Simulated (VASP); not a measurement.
# LuF (I4/mmm) in VASP: single point with PBE

Aim: the single point of LuF with PBE.

All numbers are computed with VASP 6.6.1; they aren't measurements. Logs are shortened: lines on timing, memory, paths and dates and some standing lists are left out, and cuts for length are marked.

## (1) The cell of the first run

The structure is tetragonal, space group I4/mmm (No. 139). The conventional cell has a = 3.360 Å, b = 3.360 Å, c = 6.664 Å, α = 90.00°, β = 90.00°, γ = 90.00°. Lu (site symmetry 4/mmm) has 4 F at 2.38 Å within 3.1 Å. Within 3.1 Å of F (site symmetry 4/mmm) lie 4 Lu at 2.38 Å.

The cell was generated, and may not be a known phase.

## (2) Single point, PBE

The input, INCAR:

```
SYSTEM = LuF
ALGO = Normal ; EDIFF = 1E-6
ENCUT = 600 ; GGA = PE
GGA_COMPAT = .False. ; ISIF = 2
ISMEAR = 0 ; LASPH = .True.
LCHARG = .False. ; LREAL = .False.
LWAVE = .False. ; NBANDS = 23
NELM = 120 ; PREC = Accurate
SIGMA = 0.2
```

The input, KPOINTS:

```
k-points
0
Gamma
  7 7 7
  0 0 0
```

The input, POSCAR:

```
LuF
1.0
   -1.6798529034      1.6798529034      3.3318923916
    1.6798529034     -1.6798529034      3.3318923916
    1.6798529034      1.6798529034     -3.3318923916
Lu F
1 1
Direct
    0.5000000000      0.5000000000      0.0000000000
    0.0000000000      0.0000000000      0.0000000000
```

Potentials or basis: VASP PAW PBE potentials, release 64 (Lu, F).

Started as:

```sh
cat potpaw_PBE.64/Lu/POTCAR potpaw_PBE.64/F/POTCAR > POTCAR
mpirun -np 1 vasp_std > vasp.out
```

OUTCAR:

```text
SYSTEM = LuF
   EDIFF = 1E-6
   ENCUT = 600
   GGA = PE
   ISIF = 2
   ISMEAR = 0
   LASPH = .True.
   LREAL = .False.
   NELM = 120
   PREC = Accurate

 ion  position               nearest neighbor table
   1  0.500  0.500  0.000-   2 2.38   2 2.38   2 2.38   2 2.38
   2  0.000  0.000  0.000-   1 2.38   1 2.38   1 2.38   1 2.38

  LATTYP: Found a body centered tetragonal cell.
 ALAT       =     3.3597058068
 C/A-ratio  =     1.9834429460

  Lattice vectors:

 A1 = (  -1.6798529034,   1.6798529034,   3.3318923916)
 A2 = (   1.6798529034,  -1.6798529034,   3.3318923916)
 A3 = (   1.6798529034,   1.6798529034,  -3.3318923916)

Analysis of symmetry for initial positions (statically):
=====================================================================
 Subroutine PRICEL returns:
 Original cell was already a primitive cell.

 Routine SETGRP: Setting up the symmetry group for a
 body centered tetragonal supercell.

 Subroutine GETGRP returns: Found 16 space group operations
 (whereof 16 operations were pure point group operations)
 out of a pool of 16 trial point group operations.

The static configuration has the point symmetry D_4h.

Analysis of symmetry for dynamics (positions and initial velocities):
=====================================================================
 Subroutine PRICEL returns:
 Original cell was already a primitive cell.

 Routine SETGRP: Setting up the symmetry group for a
 body centered tetragonal supercell.

 Subroutine GETGRP returns: Found 16 space group operations
 (whereof 16 operations were pure point group operations)
 out of a pool of 16 trial point group operations.

The dynamic configuration has the point symmetry D_4h.

 Subroutine INISYM returns: Found 16 space group operations
 (whereof 16 operations are pure point group operations),
 and found     1 'primitive' translations

----------------------------------------------------------------------------------------

                                     Primitive cell

  volume of cell :      37.6091

  direct lattice vectors                    reciprocal lattice vectors
    -1.679852903  1.679852903  3.331892392     0.000000000  0.297645109  0.150064870
     1.679852903 -1.679852903  3.331892392     0.297645109  0.000000000  0.150064870
     1.679852903  1.679852903 -3.331892392     0.297645109  0.297645109  0.000000000

  length of vectors
     4.092104405  4.092104405  4.092104405     0.333334781  0.333334781  0.420933749

[... 73 lines left out ...]
   ICHARG =      2    charge: 1-file 2-atom 10-const
   ISPIN  =      1    spin polarized calculation?
   LNONCOLLINEAR =      F non collinear calculations
   LSORBIT =      F    spin-orbit coupling
   LASPH  =      T    aspherical Exc in radial PAW
   ENCUT  =  600.0 eV  44.10 Ry    6.64 a.u.   8.17  8.17  8.17*2*pi/ulx,y,z
   NELM   =    120;   NELMIN=  2; NELMDL= -5     # of ELM steps
   EDIFF  = 0.1E-05   stopping-criterion for ELM
   LREAL  =      F    real-space projection
   EDIFFG = 0.1E-04   stopping-criterion for IOM
   NSW    =      0    number of steps for IOM
   IBRION =     -1    ionic relax: 0-MD 1-quasi-New 2-CG
   NFREE  =      0    steps in history (QN), initial steepest desc. (CG)
   ISIF   =      2    stress and relaxation
   ISYM   =      2    0-nonsym 1-usesym 2-fastsym
   POTIM  = 0.5000    time-step for ionic-motion
   TEBEG  =    0.0;   TEEND  =   0.0 temperature during run
   PSTRESS=    0.0 pullay stress
   NELECT =      32.0000    total number of electrons
   NUPDOWN=      -1.0000    fix difference up-down
   EMIN   =  10.00;   EMAX   =-10.00  energy-range for DOS
   EFERMI =   0.00;   METHOD = LEGACY
   ISMEAR =     0;   SIGMA  =   0.20  broadening in eV -4-tet -1-fermi 0-gaus
   EFERMI_NEDOS =   21; number of points for ismear=-14 and -15
   IALGO  =     38    algorithm
   IMIX   =      4    mixing-type and parameters
     AMIX     =   0.40;   BMIX     =  1.00
     AMIX_MAG =   1.60;   BMIX_MAG =  1.00
  volume/ion in A,a.u.               =      18.80       126.90
  Fermi-wavevector in a.u.,A,eV,Ry     =   1.551292  2.931518 32.742531  2.406508
  Thomas-Fermi vector in A             =   2.655833
   LORBIT       =      0    0 simple, 1 ext, 2 COOP (PROOUT), +10 PAW based schemes
   GGA     = PE    functional components
   LHFCALC =     F    Hartree Fock is set to
   AEXX    =    0.0000 exact exchange contribution
   IVDW    =     0    specifies the selected vdW correction
   LEPSILON=     F    determine dielectric tensor
   LRPA    =     F    only Hartree local field effects (RPA)
 non-spin polarized calculation
 Gauss-broadening in eV      SIGMA  =   0.20
  energy-cutoff  :      600.00
  volume of cell :       37.61
 maximum number of plane-waves:      1269
 NGX is ok and might be reduce to    36

 number of electron      32.0000003 magnetization

 Free energy of the ion-electron system (eV)
  ---------------------------------------------------
  ext. energy  EPLUGINS =         0.00000000
  ---------------------------------------------------
  free energy    TOTEN  =       -10.00689792 eV

  energy without entropy =       -9.97094713  energy(sigma->0) =       -9.98892252

 E-fermi :   3.5314     XC(G=0): -10.5687

 val. band max:        3.5096041971   @ k =  -0.4286  -0.4286   0.4286
 cond. band min:       3.5506205849   @ k =  -0.4286  -0.4286   0.1429
 fundamental gap:      0.0410163879
 Fermi energy:         3.5313928463

 k-point     1 :       0.0000    0.0000    0.0000
  band No.  band energies     occupation
      1     -53.9020      2.00000
      2     -24.4761      2.00000
      3     -24.4761      2.00000
      4     -24.4472      2.00000
      5     -23.0076      2.00000
      6      -4.5349      2.00000
[... 613 lines left out ...]
     22      10.2791      0.00000
     23      10.4377      0.00000

 [... further k-points ...]
[... 5 lines left out ...]
  --------------------------------------------------------------------------------------
  -------------------------------------------------------------------------------------
  Total        0.0625933      0.0625933      0.0781922      0.0000000      0.0000000      0.0000000
  in kB        2.6665203      2.6665203      3.3310468      0.0000000      0.0000000      0.0000000
  external PRESSURE =       2.8880291 kB  Pullay stress =       0.0000000 kB

 VOLUME and BASIS-vectors are now :
 -----------------------------------------------------------------------------
  energy-cutoff  :      600.00
  volume of cell :       37.61
      direct lattice vectors                 reciprocal lattice vectors
    -1.679852903  1.679852903  3.331892392     0.000000000  0.297645109  0.150064870
     1.679852903 -1.679852903  3.331892392     0.297645109  0.000000000  0.150064870
     1.679852903  1.679852903 -3.331892392     0.297645109  0.297645109  0.000000000

 POSITION                                       TOTAL-FORCE (eV/Angst)
 -----------------------------------------------------------------------------------
      0.00000      0.00000      3.33189        -0.000000      0.000000     -0.000000
      0.00000      0.00000      0.00000         0.000000     -0.000000      0.000000
 -----------------------------------------------------------------------------------
    total drift:                                0.000000     -0.000000      0.000000

  FREE ENERGIE OF THE ION-ELECTRON SYSTEM (eV)
  ---------------------------------------------------
  free  energy   TOTEN  =       -10.0068979199 eV

  energy  without entropy=       -9.9709471298  energy(sigma->0) =       -9.98892252
```

Run time: 78 s. Hardware: 1 thread of Intel Xeon (Emerald Rapids), shared host; peak memory 0.24 GiB.

Results:

```
Free energy            : -10.0069 eV
Pressure               : 0.3 GPa
Band gap on the k mesh : zero (bands 16 and 17 overlap by 1.51 eV)
```

Levels at points of the mesh, in eV from the Fermi level:
| k point | band 12 | band 13 | band 14 | band 15 | band 16 | band 17 | band 18 | band 19 | band 20 | band 21 |
| --- | --- | --- | --- | --- | --- | --- | --- | --- | --- | --- |
| (0.00, 0.00, 0.00) | -6.01 | -5.94 | -5.77 | -5.77 | -3.83 | -0.60 | 1.85 | 2.44 | 2.44 | 4.01 |

Caveat: spin-orbit coupling is left out, which moves the levels of the heavy elements.

The gap in the log of VASP goes by the Fermi energy; the results here count the filled bands.